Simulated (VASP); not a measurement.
# TiC (Fm-3m) in VASP: single point with PBE

Aim: the single point of TiC with PBE.

Program: VASP 6.6.1. These are calculated values, not measurements. Logs are shortened: lines on timing, memory, paths and dates and some standing lists are left out, and cuts for length are marked.

## Step 1: The cell of the first run

Symmetry: Fm-3m, No. 225, cubic system. The conventional cell has a = 4.319 Å, b = 4.319 Å, c = 4.319 Å, α = 90.00°, β = 90.00°, γ = 90.00°. Within 2.9 Å of Ti (site symmetry m-3m) lie 6 C at 2.16 Å. Within 2.9 Å of C (site symmetry m-3m) lie 6 Ti at 2.16 Å.

## Step 2: Single point, PBE

INCAR reads:

```
SYSTEM = TiC
  PREC = Accurate
  ENCUT = 600
  EDIFF = 1E-6
  ISMEAR = 0
  SIGMA = 0.1
  LREAL = .False.
  LASPH = .True.
  NELM = 120
  ALGO = Normal
  ISIF = 2
  LWAVE = .False.
  LCHARG = .False.
  GGA = PE
  NBANDS = 15
  GGA_COMPAT = .False.
```

KPOINTS reads:

```
regular mesh
0
Gamma
  14 14 14
  0 0 0
```

POSCAR reads:

```
TiC
1.0
    0.0000000000      2.1593000000      2.1593000000
    2.1593000000      0.0000000000      2.1593000000
    2.1593000000      2.1593000000      0.0000000000
Ti C
1 1
Direct
    0.0000000000      0.0000000000      0.0000000000
    0.5000000000      0.5000000000      0.5000000000
```

Potentials or basis: VASP PAW PBE potentials, release 64 (Ti_sv, C).

Launch:

```console
> cat potpaw_PBE.64/Ti_sv/POTCAR potpaw_PBE.64/C/POTCAR > POTCAR
> mpirun -np 1 vasp_std > vasp.out
```

OUTCAR:

```text
SYSTEM = TiC
   PREC = Accurate
   ENCUT = 600
   EDIFF = 1E-6
   ISMEAR = 0
   LREAL = .False.
   LASPH = .True.
   NELM = 120
   ISIF = 2
   GGA = PE

 ion  position               nearest neighbor table
   1  0.000  0.000  0.000-   2 2.16   2 2.16   2 2.16   2 2.16   2 2.16   2 2.16
   2  0.500  0.500  0.500-   1 2.16   1 2.16   1 2.16   1 2.16   1 2.16   1 2.16

  LATTYP: Found a face centered cubic cell.
 ALAT       =     4.3186000000

  Lattice vectors:

 A1 = (   0.0000000000,   2.1593000000,   2.1593000000)
 A2 = (   2.1593000000,   0.0000000000,   2.1593000000)
 A3 = (   2.1593000000,   2.1593000000,   0.0000000000)

Analysis of symmetry for initial positions (statically):
=====================================================================
 Subroutine PRICEL returns:
 Original cell was already a primitive cell.

 Routine SETGRP: Setting up the symmetry group for a
 face centered cubic supercell.

 Subroutine GETGRP returns: Found 48 space group operations
 (whereof 48 operations were pure point group operations)
 out of a pool of 48 trial point group operations.

The static configuration has the point symmetry O_h .

Analysis of symmetry for dynamics (positions and initial velocities):
=====================================================================
 Subroutine PRICEL returns:
 Original cell was already a primitive cell.

 Routine SETGRP: Setting up the symmetry group for a
 face centered cubic supercell.

 Subroutine GETGRP returns: Found 48 space group operations
 (whereof 48 operations were pure point group operations)
 out of a pool of 48 trial point group operations.

The dynamic configuration has the point symmetry O_h .

 Subroutine INISYM returns: Found 48 space group operations
 (whereof 48 operations are pure point group operations),
 and found     1 'primitive' translations

----------------------------------------------------------------------------------------

                                     Primitive cell

  volume of cell :      20.1358

  direct lattice vectors                    reciprocal lattice vectors
     0.000000000  2.159300000  2.159300000    -0.231556523  0.231556523  0.231556523
     2.159300000  0.000000000  2.159300000     0.231556523 -0.231556523  0.231556523
     2.159300000  2.159300000  0.000000000     0.231556523  0.231556523 -0.231556523

  length of vectors
     3.053711345  3.053711345  3.053711345     0.401067663  0.401067663  0.401067663

  position of ions in fractional coordinates (direct lattice)
     0.000000000  0.000000000  0.000000000
     0.500000000  0.500000000  0.500000000

  ion indices of the primitive-cell ions
   primitive index   ion index
                 1           1
                 2           2

----------------------------------------------------------------------------------------

 KPOINTS: regular mesh

Automatic generation of k-mesh.
 Grid dimensions read from file:
 generate k-points for:   14   14   14

 Generating k-lattice:

  Cartesian coordinates                     Fractional coordinates (reciprocal lattice)
    -0.016539752  0.016539752  0.016539752     0.071428571  0.000000000  0.000000000
     0.016539752 -0.016539752  0.016539752     0.000000000  0.071428571  0.000000000
     0.016539752  0.016539752 -0.016539752     0.000000000  0.000000000  0.071428571

  Length of vectors
     0.028647690  0.028647690  0.028647690

  Shift w.r.t. Gamma in fractional coordinates (k-lattice)
     0.000000000  0.000000000  0.000000000

 Subroutine IBZKPT returns following result:
 ===========================================

 Found    104 irreducible k-points:

 Following reciprocal coordinates:
            Coordinates               Weight
  0.000000  0.000000  0.000000      1.000000
  0.071429  0.000000  0.000000      8.000000
  0.142857  0.000000  0.000000      8.000000
  0.214286  0.000000  0.000000      8.000000
  0.285714  0.000000  0.000000      8.000000
  0.357143  0.000000  0.000000      8.000000
[... 16 lines left out ...]
  0.214286  0.142857  0.000000     24.000000
  0.285714  0.142857  0.000000     24.000000
 [... further k-points ...]
   k-points           NKPTS =    104   k-points in BZ     NKDIM =    104   number of bands    NBANDS=     15
   number of dos      NEDOS =    301   number of ions     NIONS =      2
   total plane-waves  NPLWV =  13824
   dimension x,y,z NGX =    24 NGY =   24 NGZ =   24
   dimension x,y,z NGXF=    48 NGYF=   48 NGZF=   48
   ions per type =               1   1
   NGX,Y,Z   is equivalent  to a cutoff of  13.07, 13.07, 13.07 a.u.
   NGXF,Y,Z  is equivalent  to a cutoff of  26.13, 26.13, 26.13 a.u.
 SYSTEM =  TiC
   PREC   = accura    normal or accurate (medium, high low for compatibility)
   ISTART =      0    job   : 0-new  1-cont  2-samecut
   ICHARG =      2    charge: 1-file 2-atom 10-const
   ISPIN  =      1    spin polarized calculation?
   LNONCOLLINEAR =      F non collinear calculations
   LSORBIT =      F    spin-orbit coupling
   LASPH  =      T    aspherical Exc in radial PAW
   ENCUT  =  600.0 eV  44.10 Ry    6.64 a.u.   6.10  6.10  6.10*2*pi/ulx,y,z
   NELM   =    120;   NELMIN=  2; NELMDL= -5     # of ELM steps
   EDIFF  = 0.1E-05   stopping-criterion for ELM
   LREAL  =      F    real-space projection
   EDIFFG = 0.1E-04   stopping-criterion for IOM
   NSW    =      0    number of steps for IOM
   IBRION =     -1    ionic relax: 0-MD 1-quasi-New 2-CG
   NFREE  =      0    steps in history (QN), initial steepest desc. (CG)
   ISIF   =      2    stress and relaxation
   ISYM   =      2    0-nonsym 1-usesym 2-fastsym
   POTIM  = 0.5000    time-step for ionic-motion
   TEBEG  =    0.0;   TEEND  =   0.0 temperature during run
   PSTRESS=    0.0 pullay stress
   NELECT =      16.0000    total number of electrons
   NUPDOWN=      -1.0000    fix difference up-down
   EMIN   =  10.00;   EMAX   =-10.00  energy-range for DOS
   EFERMI =   0.00;   METHOD = LEGACY
   ISMEAR =     0;   SIGMA  =   0.10  broadening in eV -4-tet -1-fermi 0-gaus
   EFERMI_NEDOS =   21; number of points for ismear=-14 and -15
   IALGO  =     38    algorithm
   IMIX   =      4    mixing-type and parameters
     AMIX     =   0.40;   BMIX     =  1.00
     AMIX_MAG =   1.60;   BMIX_MAG =  1.00
  volume/ion in A,a.u.               =      10.07        67.94
  Fermi-wavevector in a.u.,A,eV,Ry     =   1.516323  2.865436 31.283015  2.299237
  Thomas-Fermi vector in A             =   2.625728
   LORBIT       =      0    0 simple, 1 ext, 2 COOP (PROOUT), +10 PAW based schemes
   GGA     = PE    functional components
   LHFCALC =     F    Hartree Fock is set to
   AEXX    =    0.0000 exact exchange contribution
   IVDW    =     0    specifies the selected vdW correction
   LEPSILON=     F    determine dielectric tensor
   LRPA    =     F    only Hartree local field effects (RPA)
 non-spin polarized calculation
 Gauss-broadening in eV      SIGMA  =   0.10
  energy-cutoff  :      600.00
  volume of cell :       20.14
 maximum number of plane-waves:       692
   NGX = 13   NGY = 13   NGZ = 13

 number of electron      16.0000002 magnetization

 Free energy of the ion-electron system (eV)
  ---------------------------------------------------
  ext. energy  EPLUGINS =         0.00000000
  ---------------------------------------------------
  free energy    TOTEN  =       -18.70847907 eV

  energy without entropy =      -18.70697197  energy(sigma->0) =      -18.70772552

 E-fermi :   9.5133     XC(G=0): -12.7437

 val. band max:        9.4891525670   @ k =   0.5000   0.5000   0.0000
 cond. band min:       9.5209586775   @ k =   0.3571   0.2857   0.0000
 fundamental gap:      0.0318061104
 Fermi energy:         9.5133242424

 k-point     1 :       0.0000    0.0000    0.0000
  band No.  band energies     occupation
      1     -47.0456      2.00000
      2     -23.0656      2.00000
      3     -23.0656      2.00000
      4     -23.0656      2.00000
      5      -2.9205      2.00000
      6      10.2142      0.00000
      7      10.2142      0.00000
      8      10.2142      0.00000
      9      11.2064      0.00000
     10      11.2064      0.00000
     11      11.2064      0.00000
     12      11.2492      0.00000
     13      11.2492      0.00000
     14      20.1316      0.00000
     15      23.5850      0.00000

 k-point     2 :       0.0714    0.0000    0.0000
  band No.  band energies     occupation
      1     -47.0419      2.00000
      2     -23.0919      2.00000
      3     -23.0680      2.00000
      4     -23.0680      2.00000
      5      -2.8041      2.00000
      6       9.6554      0.04458
      7       9.9099      0.00000
      8       9.9099      0.00000
      9      10.5352      0.00000
     10      10.5352      0.00000
     11      11.4997      0.00000
     12      12.3948      0.00000
     13      12.3948      0.00000
     14      20.3375      0.00000
     15      23.6342      0.00000

 k-point     3 :       0.1429    0.0000    0.0000
  band No.  band energies     occupation
      1     -47.0315      2.00000
      2     -23.1652      2.00000
      3     -23.0749      2.00000
      4     -23.0749      2.00000
      5      -2.4638      2.00000
      6       8.5968      2.00000
      7       9.0007      2.00000
      8       9.0007      2.00000
      9      10.7046      0.00000
     10      10.7046      0.00000
     11      11.8703      0.00000
     12      13.6247      0.00000
     13      13.6247      0.00000
     14      20.7937      0.00000
     15      23.6515      0.00000

 k-point     4 :       0.2143    0.0000    0.0000
  band No.  band energies     occupation
      1     -47.0163      2.00000
      2     -23.2696      2.00000
      3     -23.0848      2.00000
      4     -23.0848      2.00000
      5      -1.9273      2.00000
      6       7.3864      2.00000
      7       8.1660      2.00000
      8       8.1660      2.00000
      9      11.0758      0.00000
     10      11.0758      0.00000
     11      12.2002      0.00000
     12      14.8362      0.00000
     13      14.8362      0.00000
     14      20.9436      0.00000
     15      23.7380      0.00000
[... 307 lines left out ...]
 k-point    22 :       0.1429    0.1429    0.0000
  band No.  band energies     occupation
      1     -47.0268      2.00000
      2     -23.1573      2.00000
      3     -23.0982      2.00000
      4     -23.0982      2.00000
      5      -2.3380      2.00000
      6       7.8206      2.00000
      7       9.4162      1.83053
      8       9.4162      1.83053
      9       9.6788      0.01928
     10      11.4263      0.00000
     11      12.4711      0.00000
     12      12.4711      0.00000
     13      14.3329      0.00000
     14      21.2282      0.00000
     15      23.8581      0.00000

 k-point    23 :       0.2143    0.1429    0.0000
  band No.  band energies     occupation
      1     -47.0154      2.00000
      2     -23.2243      2.00000
      3     -23.1138      2.00000
      4     -23.1081      2.00000
      5      -1.9769      2.00000
      6       7.0703      2.00000
      7       8.7064      2.00000
      8       9.0240      2.00000
      9       9.9264      0.00000
     10      11.5243      0.00000
     11      12.7584      0.00000
     12      13.1696      0.00000
     13      15.0825      0.00000
     14      21.7194      0.00000
     15      23.8467      0.00000

 k-point    24 :       0.2857    0.1429    0.0000
  band No.  band energies     occupation
      1     -47.0007      2.00000
      2     -23.3178      2.00000
      3     -23.1279      2.00000
      4     -23.1192      2.00000
      5      -1.4579      2.00000
      6       6.3312      2.00000
      7       7.8611      2.00000
      8       8.4003      2.00000
      9      10.3450      0.00000
     10      11.8362      0.00000
     11      12.9576      0.00000
     12      14.0788      0.00000
     13      15.9470      0.00000
     14      21.7417      0.00000
     15      23.8786      0.00000

 [... further k-points ...]
[... 5 lines left out ...]
  --------------------------------------------------------------------------------------
  -------------------------------------------------------------------------------------
  Total        0.3319034      0.3319034      0.3319034      0.0000000     -0.0000000      0.0000000
  in kB       26.4090838     26.4090838     26.4090838      0.0000000     -0.0000000      0.0000000
  external PRESSURE =      26.4090838 kB  Pullay stress =       0.0000000 kB

 VOLUME and BASIS-vectors are now :
 -----------------------------------------------------------------------------
  energy-cutoff  :      600.00
  volume of cell :       20.14
      direct lattice vectors                 reciprocal lattice vectors
     0.000000000  2.159300000  2.159300000    -0.231556523  0.231556523  0.231556523
     2.159300000  0.000000000  2.159300000     0.231556523 -0.231556523  0.231556523
     2.159300000  2.159300000  0.000000000     0.231556523  0.231556523 -0.231556523

 POSITION                                       TOTAL-FORCE (eV/Angst)
 -----------------------------------------------------------------------------------
      0.00000      0.00000      0.00000         0.000000      0.000000      0.000000
      2.15930      2.15930      2.15930         0.000000     -0.000000     -0.000000
 -----------------------------------------------------------------------------------
    total drift:                                0.000000     -0.000000     -0.000000

  FREE ENERGIE OF THE ION-ELECTRON SYSTEM (eV)
  ---------------------------------------------------
  free  energy   TOTEN  =       -18.7084790702 eV

  energy  without entropy=      -18.7069719673  energy(sigma->0) =      -18.70772552
```

Wall time 31 s (1 thread of Intel Xeon (Emerald Rapids), shared host); peak memory 0.16 GiB.

What came out:

```
Free energy            : -18.7085 eV
Pressure               : 2.6 GPa
Band gap on the k mesh : zero (bands 8 and 9 overlap by 1.10 eV)
```

The gap in the log of VASP goes by the Fermi energy; the results here count the filled bands.